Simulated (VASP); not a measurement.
# Si3Ge (R3m) in VASP: settings compared, part 2 of 2

VASP 6.6.1. The steps go on from the part before.

### 4 Single point, r2SCAN (volume changed by -3%)

Input file POSCAR:

```
Si3Ge
1.0
    1.9230286518      1.1102611098      6.2769130624
   -1.9230286518      1.1102611098      6.2769130624
    0.0000000000     -2.2205222196      6.2769130624
Si Ge
3 1
Direct
    1.0013363433      0.0013363433      0.0013363433
    0.4987055951      0.4987055951      0.4987055951
    0.3750071689      0.3750071689      0.3750071689
    0.8749508926      0.8749508926      0.8749508926
```

Input file INCAR.step1:

```
SYSTEM = Si3Ge
ALGO = Normal
EDIFF = 1E-4
ENCUT = 520
GGA = PE
ISMEAR = 0
LASPH = .True.
LCHARG = .False.
LREAL = .False.
LWAVE = .True.
NBANDS = 21
NELM = 80
PREC = Accurate
SIGMA = 0.01
```

Input file INCAR.step2:

```
SYSTEM = Si3Ge
ALGO = Normal
EDIFF = 1E-7
ENCUT = 520
ISIF = 2
ISMEAR = 0
ISTART = 1
LASPH = .True.
LCHARG = .True.
LELF = .True.
LMIXTAU = .True.
LREAL = .False.
LVHAR = .True.
LWAVE = .False.
METAGGA = R2SCAN
NBANDS = 21
NELM = 80
PREC = Accurate
SIGMA = 0.01
```

Input file KPOINTS:

```
k-points
0
Gamma
  6 6 6
  0 0 0
```

Potentials or basis: VASP PAW PBE potentials, release 64 (Si, Ge_d).

Launch:

```console
cat potpaw_PBE.64/Si/POTCAR potpaw_PBE.64/Ge_d/POTCAR > POTCAR
cp INCAR.step1 INCAR
mpirun -np 1 vasp_std > vasp.out
cp INCAR.step2 INCAR
mpirun -np 1 vasp_std > vasp.out
```

OUTCAR:

```text
SYSTEM = Si3Ge
   EDIFF = 1E-7
   ENCUT = 520
   ISIF = 2
   ISMEAR = 0
   ISTART = 1
   LASPH = .True.
   LREAL = .False.
   METAGGA = R2SCAN
   NELM = 80
   PREC = Accurate

 ion  position               nearest neighbor table
   1  0.001  0.001  0.001-   3 2.35   3 2.35   3 2.35   4 2.38
   2  0.499  0.499  0.499-   3 2.33   4 2.36   4 2.36   4 2.36
   3  0.375  0.375  0.375-   2 2.33   1 2.35   1 2.35   1 2.35
   4  0.875  0.875  0.875-   2 2.36   2 2.36   2 2.36   1 2.38

  LATTYP: Found a trigonal (rhomboedric) cell.
 ALAT       =     6.6581045742
 COS(alpha) =     0.8331599614

  Lattice vectors:

 A1 = (   1.9230286518,   1.1102611098,   6.2769130624)
 A2 = (  -1.9230286518,   1.1102611098,   6.2769130624)
 A3 = (   0.0000000000,  -2.2205222196,   6.2769130624)

Analysis of symmetry for initial positions (statically):
=====================================================================
 Subroutine PRICEL returns:
 Original cell was already a primitive cell.

[... 170 lines left out ...]
  free energy    TOTEN  =       -40.11505333 eV

  energy without entropy =      -40.11505333  energy(sigma->0) =      -40.11505333

 E-fermi :   5.8513     XC(G=0): -10.2426

 val. band max:        5.7942296504   @ k =   0.0000   0.0000   0.0000
 cond. band min:       6.5461895024   @ k =   0.5000   0.5000   0.0000
 fundamental gap:      0.7519598520
 Fermi energy:         5.8513466573

 k-point     1 :       0.0000    0.0000    0.0000
  band No.  band energies     occupation
      1     -19.1025      2.00000
      2     -19.0967      2.00000
      3     -19.0967      2.00000
      4     -19.0623      2.00000
      5     -19.0623      2.00000
      6      -7.1908      2.00000
[... 565 lines left out ...]
     20      13.8629      0.00000
     21      13.9565      0.00000

 [... further k-points ...]

------------------------ aborting loop because EDIFF is reached ----------------------------------------

  FORCE on cell =-STRESS in cart. coord.  units (eV):
  Direction    XX          YY          ZZ          XY          YZ          ZX
  --------------------------------------------------------------------------------------
  -------------------------------------------------------------------------------------
  Total        1.4572491      1.4572491      1.3483981      0.0000000      0.0000000      0.0000000
  in kB       29.0359567     29.0359567     26.8670797      0.0000000      0.0000000      0.0000000
  external PRESSURE =      28.3129977 kB  Pullay stress =       0.0000000 kB

 VOLUME and BASIS-vectors are now :
 -----------------------------------------------------------------------------
  energy-cutoff  :      520.00
  volume of cell :       80.41
      direct lattice vectors                 reciprocal lattice vectors
     1.923028652  1.110261110  6.276913062     0.260006526  0.150114838  0.053104660
    -1.923028652  1.110261110  6.276913062    -0.260006526  0.150114838  0.053104660
     0.000000000 -2.220522220  6.276913062     0.000000000 -0.300229676  0.053104660

 POSITION                                       TOTAL-FORCE (eV/Angst)
 -----------------------------------------------------------------------------------
      0.00000      0.00000      0.02516         0.000000     -0.000000      0.019048
      0.00000      0.00000      9.39099         0.000000      0.000000     -0.008612
      0.00000      0.00000      7.06166         0.000000     -0.000000     -0.017517
      0.00000      0.00000     16.47597         0.000000      0.000000      0.007081
 -----------------------------------------------------------------------------------
    total drift:                               -0.000000     -0.000000     -0.002852

  FREE ENERGIE OF THE ION-ELECTRON SYSTEM (eV)
  ---------------------------------------------------
  free  energy   TOTEN  =       -40.1150533319 eV

  energy  without entropy=      -40.1150533319  energy(sigma->0) =      -40.11505333
```

Run time: 5 min. Hardware: 1 thread of Intel Xeon 6975P-C (Granite Rapids), shared host; peak memory 0.4 GiB.

Results:

| Quantity | Value |
| --- | --- |
| Free energy | -40.1151 eV |
| Pressure | 2.8 GPa |
| Largest force | 0.019 eV/Å |
| Band gap on the k mesh | 0.75 eV, indirect (least direct gap 1.57 eV) |

Forces in eV/Å, atoms in the order of the input:
```
Si   0.000  0.000  0.019
Si   0.000  0.000 -0.009
Si   0.000  0.000 -0.018
Ge   0.000  0.000  0.007
```

Stress tensor (GPa, compression positive):
```
2.90 0.00 0.00
0.00 2.90 0.00
0.00 0.00 2.69
```

Levels at points of the mesh, in eV from the valence-band top:
```csv
k point,band 10,band 11,band 12,band 13,band 14,band 15,band 16,band 17
"(0.00, 0.00, 0.00)",-1.42,-0.03,0.00,0.00,1.57,2.69,2.69,2.77
"(0.50, 0.00, 0.00)",-3.90,-3.81,-2.57,-2.39,1.50,1.93,4.71,5.02
"(0.50, 0.50, 0.00)",-3.19,-3.18,-1.38,-1.38,0.75,0.93,1.69,3.65
"(0.50, 0.50, 0.50)",-1.05,-1.05,-0.73,-0.73,2.09,2.16,3.56,3.56
```

Caveat: the PAW data sets were made with another functional, which shifts forces and pressure a little.

### 5 Summary

```csv
level,cell,gap on the mesh (eV),pressure (GPa),largest force (eV/Å)
PBE,"a = 6.907 Å, angles 33.6°, 4 atoms",0.64,-4.2,0.03
r2SCAN,"a = 6.589 Å, angles 33.6°, 4 atoms",0.69,6.3,0.03
r2SCAN,"a = 6.658 Å, angles 33.6°, 4 atoms",0.75,2.8,0.02
```

Alike in all rows: task single point; potentials or basis VASP PAW PBE potentials, release 64 (Si, Ge_d); no spin polarisation; k mesh 6 × 6 × 6; cutoff (eV) 520; smearing gaussian 0.01 eV.

Caveats: the PAW data sets were made with another functional, which shifts forces and pressure a little (some runs).

Total energies depend on the potentials used, so only differences within one code and one set of settings carry meaning.
